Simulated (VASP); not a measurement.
# BiTe (Fm-3m) in VASP: further runs

BiTe is run at these levels: PBEsol; tasks: relaxation of cell and atoms.

All numbers are computed with VASP 6.6.1; they aren't measurements. Logs are shortened: lines on timing, memory, paths and dates and some standing lists are left out, and cuts for length are marked.

**1. The cell of the first run**

It takes space group Fm-3m (No. 225, cubic). Conventional cell: a = 6.373 Å, b = 6.373 Å, c = 6.373 Å, α = 90.00°, β = 90.00°, γ = 90.00°. Bi (site symmetry m-3m) has 6 Te at 3.19 Å within 4.2 Å. Within 4.2 Å of Te (site symmetry m-3m) lie 6 Bi at 3.19 Å.

**2. Relaxation of cell and atoms, PBEsol, target pressure 1 GPa, at which the enthalpy is minimised**

Input file INCAR:

```
  PREC = Accurate
  ENCUT = 600
  EDIFF = 1E-7
  ISMEAR = 0
  SIGMA = 0.1
  LREAL = F
  LASPH = T
  NELM = 80
  ALGO = Normal
  ISIF = 3
  LWAVE = F
  LCHARG = F
  GGA = PS
  IBRION = 2
  NSW = 70
  EDIFFG = -0.008
  PSTRESS = 10.0
```

Input file KPOINTS:

```
regular mesh
0
Gamma
  12 12 12
```

Input file POSCAR:

```
BiTe
1.0
    0.0000000000      3.1867128635      3.1867128635
    3.1867128635      0.0000000000      3.1867128635
    3.1867128635      3.1867128635      0.0000000000
Bi Te
1 1
Direct
    0.0000000000      0.0000000000      0.0000000000
    0.5000000000      0.5000000000      0.5000000000
```

Potentials or basis: VASP PAW PBE potentials, release 64 (Bi_d, Te).

Run with:

```sh
cat potpaw_PBE.64/Bi_d/POTCAR potpaw_PBE.64/Te/POTCAR > POTCAR
mpirun -np 1 vasp_std > vasp.out
```

OUTCAR:

```text
PREC = Accurate
   ENCUT = 600
   EDIFF = 1E-7
   ISMEAR = 0
   LREAL = F
   LASPH = T
   NELM = 80
   ISIF = 3
   GGA = PS
   IBRION = 2
   NSW = 70
   EDIFFG = -0.008
   PSTRESS = 10.0

 ion  position               nearest neighbor table
   1  0.000  0.000  0.000-   2 3.19   2 3.19   2 3.19   2 3.19   2 3.19   2 3.19
   2  0.500  0.500  0.500-   1 3.19   1 3.19   1 3.19   1 3.19   1 3.19   1 3.19

  LATTYP: Found a face centered cubic cell.
 ALAT       =     6.3734257270

  Lattice vectors:

 A1 = (   0.0000000000,   3.1867128635,   3.1867128635)
 A2 = (   3.1867128635,   0.0000000000,   3.1867128635)
 A3 = (   3.1867128635,   3.1867128635,   0.0000000000)

Analysis of symmetry for initial positions (statically):
=====================================================================
 Subroutine PRICEL returns:
 Original cell was already a primitive cell.

 Routine SETGRP: Setting up the symmetry group for a
 face centered cubic supercell.

 Subroutine GETGRP returns: Found 48 space group operations
 (whereof 48 operations were pure point group operations)
 out of a pool of 48 trial point group operations.

The static configuration has the point symmetry O_h .

Analysis of symmetry for dynamics (positions and initial velocities):
=====================================================================
 Subroutine PRICEL returns:
 Original cell was already a primitive cell.

 Routine SETGRP: Setting up the symmetry group for a
 face centered cubic supercell.

 Subroutine GETGRP returns: Found 48 space group operations
 (whereof 48 operations were pure point group operations)
 out of a pool of 48 trial point group operations.

The dynamic configuration has the point symmetry O_h .

 Subroutine INISYM returns: Found 48 space group operations
 (whereof 48 operations are pure point group operations),
 and found     1 'primitive' translations

----------------------------------------------------------------------------------------

                                     Primitive cell

  volume of cell :      64.7230

  direct lattice vectors                    reciprocal lattice vectors
     0.000000000  3.186712863  3.186712863    -0.156901491  0.156901491  0.156901491
     3.186712863  0.000000000  3.186712863     0.156901491 -0.156901491  0.156901491
     3.186712863  3.186712863  0.000000000     0.156901491  0.156901491 -0.156901491

  length of vectors
     4.506692551  4.506692551  4.506692551     0.271761354  0.271761354  0.271761354

  position of ions in fractional coordinates (direct lattice)
     0.000000000  0.000000000  0.000000000
     0.500000000  0.500000000  0.500000000

  ion indices of the primitive-cell ions
   primitive index   ion index
                 1           1
                 2           2

----------------------------------------------------------------------------------------

 KPOINTS: regular mesh

Automatic generation of k-mesh.
 Grid dimensions read from file:
 generate k-points for:   12   12   12

 Generating k-lattice:

  Cartesian coordinates                     Fractional coordinates (reciprocal lattice)
    -0.013075124  0.013075124  0.013075124     0.083333333  0.000000000  0.000000000
     0.013075124 -0.013075124  0.013075124     0.000000000  0.083333333  0.000000000
     0.013075124  0.013075124 -0.013075124     0.000000000  0.000000000  0.083333333

  Length of vectors
     0.022646780  0.022646780  0.022646780

  Shift w.r.t. Gamma in fractional coordinates (k-lattice)
     0.000000000  0.000000000  0.000000000

 Subroutine IBZKPT returns following result:
 ===========================================

 Found     72 irreducible k-points:

 Following reciprocal coordinates:
            Coordinates               Weight
  0.000000  0.000000  0.000000      1.000000
  0.083333  0.000000  0.000000      8.000000
  0.166667  0.000000  0.000000      8.000000
  0.250000  0.000000  0.000000      8.000000
  0.333333  0.000000  0.000000      8.000000
  0.416667  0.000000  0.000000      8.000000
[... 16 lines left out ...]
  0.500000  0.166667  0.000000     24.000000
 -0.416667  0.166667  0.000000     24.000000
 [... further k-points ...]
   k-points           NKPTS =     72   k-points in BZ     NKDIM =     72   number of bands    NBANDS=     14
   number of dos      NEDOS =    301   number of ions     NIONS =      2
   total plane-waves  NPLWV =  46656
   dimension x,y,z NGX =    36 NGY =   36 NGZ =   36
   dimension x,y,z NGXF=    72 NGYF=   72 NGZF=   72
   ions per type =               1   1
   NGX,Y,Z   is equivalent  to a cutoff of  13.28, 13.28, 13.28 a.u.
   NGXF,Y,Z  is equivalent  to a cutoff of  26.56, 26.56, 26.56 a.u.
 SYSTEM =  unknown system
   PREC   = accura    normal or accurate (medium, high low for compatibility)
   ISTART =      0    job   : 0-new  1-cont  2-samecut
   ICHARG =      2    charge: 1-file 2-atom 10-const
   ISPIN  =      1    spin polarized calculation?
   LNONCOLLINEAR =      F non collinear calculations
   LSORBIT =      F    spin-orbit coupling
   LASPH  =      T    aspherical Exc in radial PAW
   ENCUT  =  600.0 eV  44.10 Ry    6.64 a.u.   9.00  9.00  9.00*2*pi/ulx,y,z
   NELM   =     80;   NELMIN=  2; NELMDL= -5     # of ELM steps
   EDIFF  = 0.1E-06   stopping-criterion for ELM
   LREAL  =      F    real-space projection
   EDIFFG = -.8E-02   stopping-criterion for IOM
   NSW    =     70    number of steps for IOM
   IBRION =      2    ionic relax: 0-MD 1-quasi-New 2-CG
   NFREE  =      1    steps in history (QN), initial steepest desc. (CG)
   ISIF   =      3    stress and relaxation
   ISYM   =      2    0-nonsym 1-usesym 2-fastsym
   POTIM  = 0.5000    time-step for ionic-motion
   TEBEG  =    0.0;   TEEND  =   0.0 temperature during run
   PSTRESS=   10.0 pullay stress
   NELECT =      21.0000    total number of electrons
   NUPDOWN=      -1.0000    fix difference up-down
   EMIN   =  10.00;   EMAX   =-10.00  energy-range for DOS
   EFERMI =   0.00;   METHOD = LEGACY
   ISMEAR =     0;   SIGMA  =   0.10  broadening in eV -4-tet -1-fermi 0-gaus
   EFERMI_NEDOS =   21; number of points for ismear=-14 and -15
   IALGO  =     38    algorithm
   IMIX   =      4    mixing-type and parameters
     AMIX     =   0.40;   BMIX     =  1.00
     AMIX_MAG =   1.60;   BMIX_MAG =  1.00
  volume/ion in A,a.u.               =      32.36       218.39
  Fermi-wavevector in a.u.,A,eV,Ry     =   1.124937  2.125823 17.217955  1.265484
  Thomas-Fermi vector in A             =   2.261612
   LORBIT       =      0    0 simple, 1 ext, 2 COOP (PROOUT), +10 PAW based schemes
   GGA     = PS    functional components
   LHFCALC =     F    Hartree Fock is set to
   AEXX    =    0.0000 exact exchange contribution
   IVDW    =     0    specifies the selected vdW correction
   LEPSILON=     F    determine dielectric tensor
   LRPA    =     F    only Hartree local field effects (RPA)
 conjugate gradient relaxation of ions
 non-spin polarized calculation
 Gauss-broadening in eV      SIGMA  =   0.10
  energy-cutoff  :      600.00
  volume of cell :       64.72
 maximum number of plane-waves:      2200
   NGX = 17   NGY = 17   NGZ = 17

--------------------------------------- Ionic step        1  -------------------------------------------

 number of electron      21.0000003 magnetization

 Free energy of the ion-electron system (eV)
  ---------------------------------------------------
  ext. energy  EPLUGINS =         0.00000000
  ---------------------------------------------------
  free energy    TOTEN  =        -7.99192971 eV

  energy without entropy =       -7.98640705  energy(sigma->0) =       -7.98916838

------------------------ aborting loop because EDIFF is reached ----------------------------------------

  FORCE on cell =-STRESS in cart. coord.  units (eV):
  Direction    XX          YY          ZZ          XY          YZ          ZX
  --------------------------------------------------------------------------------------
  -------------------------------------------------------------------------------------
  Total        0.2239260      0.2239260      0.2239260     -0.0000000      0.0000000     -0.0000000
  in kB        5.5431455      5.5431455      5.5431455     -0.0000000      0.0000000     -0.0000000
  external PRESSURE =      -4.4568545 kB  Pullay stress =      10.0000000 kB

 VOLUME and BASIS-vectors are now :
 -----------------------------------------------------------------------------
  energy-cutoff  :      600.00
  volume of cell :       64.72
      direct lattice vectors                 reciprocal lattice vectors
     0.000000000  3.186712863  3.186712863    -0.156901491  0.156901491  0.156901491
     3.186712863  0.000000000  3.186712863     0.156901491 -0.156901491  0.156901491
     3.186712863  3.186712863  0.000000000     0.156901491  0.156901491 -0.156901491
[... 46 lines left out ...]
  FREE ENERGIE OF THE ION-ELECTRON SYSTEM (eV)
  ---------------------------------------------------
  free  energy   TOTEN  =        -7.9870375693 eV

  energy  without entropy=       -7.9816993138  energy(sigma->0) =       -7.98436844

  enthalpy is  TOTEN    =        -7.5883087521 eV   P V=        0.3987288172

--------------------------------------- Ionic step        3  -------------------------------------------

 number of electron      21.0000002 magnetization

 Free energy of the ion-electron system (eV)
  ---------------------------------------------------
  ext. energy  EPLUGINS =         0.00000000
  ---------------------------------------------------
  free energy    TOTEN  =        -7.98953495 eV

  energy without entropy =       -7.98412507  energy(sigma->0) =       -7.98683001

 E-fermi :   7.1257     XC(G=0):  -9.8292

 val. band max:        7.1000668642   @ k =  -0.4167   0.2500   0.0833
 cond. band min:       7.1369430064   @ k =   0.3333   0.0000   0.0000
 fundamental gap:      0.0368761422
 Fermi energy:         7.1256953666

 k-point     1 :       0.0000    0.0000    0.0000
  band No.  band energies     occupation
      1     -15.9409      2.00000
      2     -15.9409      2.00000
      3     -15.9328      2.00000
      4     -15.9328      2.00000
      5     -15.9328      2.00000
      6      -6.7702      2.00000
      7      -0.7953      2.00000
      8       4.4691      2.00000
      9       4.4691      2.00000
     10       4.4691      2.00000
     11       9.4056      0.00000
     12       9.4056      0.00000
     13       9.4056      0.00000
     14      11.6978      0.00000

 k-point     2 :       0.0833    0.0000    0.0000
  band No.  band energies     occupation
      1     -15.9412      2.00000
      2     -15.9412      2.00000
      3     -15.9327      2.00000
      4     -15.9324      2.00000
      5     -15.9324      2.00000
      6      -6.7036      2.00000
      7      -0.9825      2.00000
      8       4.4897      2.00000
      9       4.4897      2.00000
     10       4.5532      2.00000
[... 362 lines left out ...]
 k-point    24 :      -0.4167    0.1667    0.0000
  band No.  band energies     occupation
      1     -15.9487      2.00000
      2     -15.9449      2.00000
      3     -15.9294      2.00000
      4     -15.9254      2.00000
      5     -15.9239      2.00000
      6      -4.6240      2.00000
      7      -4.0991      2.00000
      8       3.0754      2.00000
      9       4.4629      2.00000
     10       4.6214      2.00000
     11       7.3388      0.00258
     12       7.3859      0.00023
     13       9.1745      0.00000
     14      13.2478      0.00000

 [... further k-points ...]

------------------------ aborting loop because EDIFF is reached ----------------------------------------

  FORCE on cell =-STRESS in cart. coord.  units (eV):
  Direction    XX          YY          ZZ          XY          YZ          ZX
  --------------------------------------------------------------------------------------
  -------------------------------------------------------------------------------------
  Total        0.4005745      0.4005745      0.4005745      0.0000000      0.0000000      0.0000000
  in kB        9.9923296      9.9923296      9.9923296      0.0000000      0.0000000      0.0000000
  external PRESSURE =      -0.0076704 kB  Pullay stress =      10.0000000 kB

 VOLUME and BASIS-vectors are now :
 -----------------------------------------------------------------------------
  energy-cutoff  :      600.00
  volume of cell :       64.23
      direct lattice vectors                 reciprocal lattice vectors
    -0.000000000  3.178574255  3.178574255    -0.157303231  0.157303231  0.157303231
     3.178574255  0.000000000  3.178574255     0.157303231 -0.157303231  0.157303231
     3.178574255  3.178574255  0.000000000     0.157303231  0.157303231 -0.157303231

 POSITION                                       TOTAL-FORCE (eV/Angst)
 -----------------------------------------------------------------------------------
      0.00000      0.00000      0.00000         0.000000      0.000000     -0.000000
      3.17857      3.17857      3.17857        -0.000000     -0.000000      0.000000
 -----------------------------------------------------------------------------------
    total drift:                               -0.000000      0.000000      0.000000

  FREE ENERGIE OF THE ION-ELECTRON SYSTEM (eV)
  ---------------------------------------------------
  free  energy   TOTEN  =        -7.9895349547 eV

  energy  without entropy=       -7.9841250719  energy(sigma->0) =       -7.98683001

  enthalpy is  TOTEN    =        -7.5886530088 eV   P V=        0.4008819459

 reached required accuracy - stopping structural energy minimisation
```

It took 84 s on 1 thread of Intel Xeon 6975P-C (Granite Rapids), shared host; peak memory 0.26 GiB.

Results:

```yaml
Free_energy: -7.9895 eV
Relaxed_volume: 32.11 Å³/atom
Relaxed_cell: a = 4.495 Å, b = 4.495 Å, c = 4.495 Å, α = 60.00°, β = 60.00°, γ = 60.00°
Space_group_after_relaxing_to_0.1_Å: Fm-3m (No. 225)
Energy_change_on_relaxing_the_run_minimises_the_enthalpy: +1.2 meV/atom
Ionic_steps: 3
Pressure_after_relaxing: 1.0 GPa
Band_gap_on_the_k_mesh: zero (an odd number of electrons rules out a gap without spin polarisation)
```

Step by step:
| step | energy change (eV) | largest force (eV/Å) | pressure (GPa) | volume (Å³) |
| --- | --- | --- | --- | --- |
| 1 | 0.0000 | 0.0000 | 0.55 | 64.72 |
| 2 | 0.0049 | 0.0000 | 1.32 | 63.88 |
| 3 | 0.0024 | 0.0000 | 1.00 | 64.23 |

Final structure:
```
Bi Te
1.0
     0.00000    3.17857    3.17857
     3.17857    0.00000    3.17857
     3.17857    3.17857    0.00000
Bi Te
1 1
Cartesian
  0.0000 0.0000 0.0000
  3.1786 3.1786 3.1786
```

Caveat: the cell is relaxed towards a set pressure, so the run minimises the enthalpy, not the energy; the PAW data sets were made with another functional, which shifts forces and pressure a little; spin-orbit coupling is left out, which moves the levels of the heavy elements; an odd number of electrons without spin polarisation forces a metal; a magnetic or distorted state may lie lower.

(Continued in part 2 of 2.)

The gap in the log of VASP goes by the Fermi energy; the results here count the filled bands.